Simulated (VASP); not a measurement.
# GaP in VASP: notebook, part 2 of 2

VASP 6.6.1.

## Step 6: Single point, LDA

This run uses another cell than the first one.

Contents of INCAR:

```
SYSTEM = GaP
ALGO = Normal ; DIPOL = 0.5 0.5 0.500
EDIFF = 1E-6 ; ENCUT = 400
GGA_COMPAT = .FALSE. ; IDIPOL = 3
ISIF = 2 ; ISMEAR = 0
LASPH = .TRUE. ; LCHARG = .FALSE.
LDIPOL = .TRUE. ; LREAL = .FALSE.
LWAVE = .FALSE. ; NBANDS = 16
NELM = 120 ; NELMDL = -8
PREC = Accurate ; SIGMA = 0.02
```

Contents of KPOINTS:

```
k-points
0
G
  9 9 1
  0 0 0
```

Contents of POSCAR:

```
GaP
1.0
    3.7330000000      0.0000000000      0.0000000000
   -1.8665000000      3.2328728323      0.0000000000
    0.0000000000      0.0000000000     28.0000000000
Ga P
1 1
Direct
    0.3333333333      0.6666666667      0.5025535714
    0.6666666667      0.3333333333      0.4974464286
```

Potentials or basis: VASP PAW LDA potentials, release 64 (Ga_d, P).

Command:

```bash
cat potpaw_LDA.64/Ga_d/POTCAR potpaw_LDA.64/P/POTCAR > POTCAR
mpirun -np 1 vasp_std > vasp.out
```

OUTCAR:

```text
SYSTEM = GaP
   EDIFF = 1E-6
   ENCUT = 400
   ISIF = 2
   ISMEAR = 0
   LASPH = .TRUE.
   LREAL = .FALSE.
   NELM = 120
   NELMDL = -8
   PREC = Accurate

 ion  position               nearest neighbor table
   1  0.333  0.667  0.503-   2 2.16   2 2.16   2 2.16
   2  0.667  0.333  0.497-   1 2.16   1 2.16   1 2.16

  LATTYP: Found a hexagonal cell.
 ALAT       =     3.7330000000
 C/A-ratio  =     7.5006697027

  Lattice vectors:

 A1 = (   3.7330000000,   0.0000000000,   0.0000000000)
 A2 = (  -1.8665000000,   3.2328728323,   0.0000000000)
 A3 = (   0.0000000000,   0.0000000000,  28.0000000000)

Analysis of symmetry for initial positions (statically):
=====================================================================
 Subroutine PRICEL returns:
 Original cell was already a primitive cell.

 Routine SETGRP: Setting up the symmetry group for a
 hexagonal supercell.

 Subroutine GETGRP returns: Found  6 space group operations
 (whereof  6 operations were pure point group operations)
 out of a pool of 24 trial point group operations.

[... 156 lines left out ...]
 cond. band min:      -2.1072315877   @ k =   0.3333   0.3333   0.0000
 fundamental gap:      2.2595276962
 Fermi energy:        -4.2399464157

 k-point     1 :       0.0000    0.0000    0.0000
  band No.  band energies     occupation
      1     -19.3271      2.00000
      2     -19.1849      2.00000
      3     -19.1849      2.00000
      4     -19.0275      2.00000
      5     -19.0275      2.00000
      6     -16.0441      2.00000
[... 205 lines left out ...]
      3     -19.1111      2.00000
      4     -19.0533      2.00000
      5     -19.0435      2.00000
      6     -13.6015      2.00000
[... 8 lines left out ...]
     15       4.7490      0.00000
     16       4.8075      0.00000

------------------------ aborting loop because EDIFF is reached ----------------------------------------

 vacuum level on the upper side and lower side of the slab       (xc-potential included)        -0.149         0.135

  FORCE on cell =-STRESS in cart. coord.  units (eV):
  Direction    XX          YY          ZZ          XY          YZ          ZX
  --------------------------------------------------------------------------------------
  -------------------------------------------------------------------------------------
  Total        2.9077300      2.9077300     -0.0358220      0.0000000      0.0000000      0.0000000
  in kB       13.7866904     13.7866904     -0.1698461      0.0000000      0.0000000      0.0000000
  external PRESSURE =       9.1345115 kB  Pullay stress =       0.0000000 kB

 VOLUME and BASIS-vectors are now :
 -----------------------------------------------------------------------------
  energy-cutoff  :      400.00
  volume of cell :      337.91
      direct lattice vectors                 reciprocal lattice vectors
     3.733000000  0.000000000  0.000000000     0.267881061  0.154661203  0.000000000
    -1.866500000  3.232872832  0.000000000     0.000000000  0.309322405  0.000000000
     0.000000000  0.000000000 28.000000000     0.000000000  0.000000000  0.035714286

 POSITION                                       TOTAL-FORCE (eV/Angst)
 -----------------------------------------------------------------------------------
     -0.00000      2.15525     14.07150         0.000000     -0.000000      0.148179
      1.86650      1.07762     13.92850         0.000000      0.000000     -0.148179
 -----------------------------------------------------------------------------------
    total drift:                                0.000001     -0.000003      0.000157

  FREE ENERGIE OF THE ION-ELECTRON SYSTEM (eV)
  ---------------------------------------------------
  free  energy   TOTEN  =        -9.2202209778 eV

  energy  without entropy=       -9.2202209778  energy(sigma->0) =       -9.22022098

 vacuum level on the upper side and lower side of the slab         0.999         1.289
```

OSZICAR:

```text
N       E                     dE             d eps       ncg     rms          rms(c)
DAV:   1     0.708351919351E+02    0.70835E+02   -0.65185E+03   472   0.668E+02
DAV:   2    -0.322467034188E+01   -0.74060E+02   -0.72140E+02   464   0.164E+02
DAV:   3    -0.958607138880E+01   -0.63614E+01   -0.63234E+01   552   0.510E+01
[... 18 lines left out ...]
DAV:  22    -0.922020974981E+01   -0.28635E-04   -0.18194E-06   384   0.425E-03    0.206E-03
DAV:  23    -0.922021352233E+01   -0.37725E-05   -0.12850E-07   368   0.169E-03    0.909E-04
DAV:  24    -0.922021912912E+01   -0.56068E-05   -0.14347E-07   360   0.161E-03    0.121E-03
DAV:  25    -0.922022029404E+01   -0.11649E-05   -0.27079E-08   400   0.995E-04    0.220E-04
DAV:  26    -0.922022097780E+01   -0.68377E-06   -0.46848E-09   368   0.529E-04
   1 F= -.92202210E+01 E0= -.92202210E+01  d E =-.965449E-21
```

It took 40 s on 1 thread of Intel Xeon 8481C, shared host; peak memory 0.26 GiB.

What came out:

```yaml
Free_energy: -9.2202 eV
Largest_force: 0.148 eV/Å
Band_gap_on_the_k_mesh: 2.26 eV
```

Forces in eV/Å, atoms in the order of the input:
```
Ga   0.000  0.000  0.148
P    0.000  0.000 -0.148
```

Levels at points of the mesh, in eV from the valence-band top:
| k point | band 7 | band 8 | band 9 | band 10 | band 11 | band 12 |
| --- | --- | --- | --- | --- | --- | --- |
| (0.00, 0.00, 0.00) | -2.61 | -0.57 | -0.57 | 2.39 | 4.15 | 4.83 |

## Step 7: Overview

| cell | gap on the mesh (eV) | largest force (eV/Å) |
| --- | --- | --- |
| a = 3.881, b = 3.881, c = 28.000 Å, angles 90.0, 90.0, 120.0°, 2 atoms, atomic positions A | 0.45 | 2.49 |
| a = 3.733, b = 3.733, c = 28.000 Å, angles 90.0, 90.0, 120.0°, 2 atoms, atomic positions B | 1.35 | 0.86 |
| a = 3.635, b = 3.635, c = 28.000 Å, angles 90.0, 90.0, 120.0°, 2 atoms, atomic positions C | 2.14 | 0.35 |
| a = 3.832, b = 3.832, c = 28.000 Å, angles 90.0, 90.0, 120.0°, 2 atoms, atomic positions A | 0.39 | 2.47 |
| a = 3.733, b = 3.733, c = 28.000 Å, angles 90.0, 90.0, 120.0°, 2 atoms, atomic positions D | 2.26 | 0.15 |

Alike in all rows: task single point; level LDA; potentials or basis VASP PAW LDA potentials, release 64 (Ga_d, P); no spin polarisation; k mesh 9 × 9 × 1; cutoff (eV) 400; smearing gaussian 0.02 eV.

Caveats: semilocal functionals underestimate gaps, and a narrow one can read as zero (at least some runs).

Absolute energies hang on the potentials; compare differences alone.
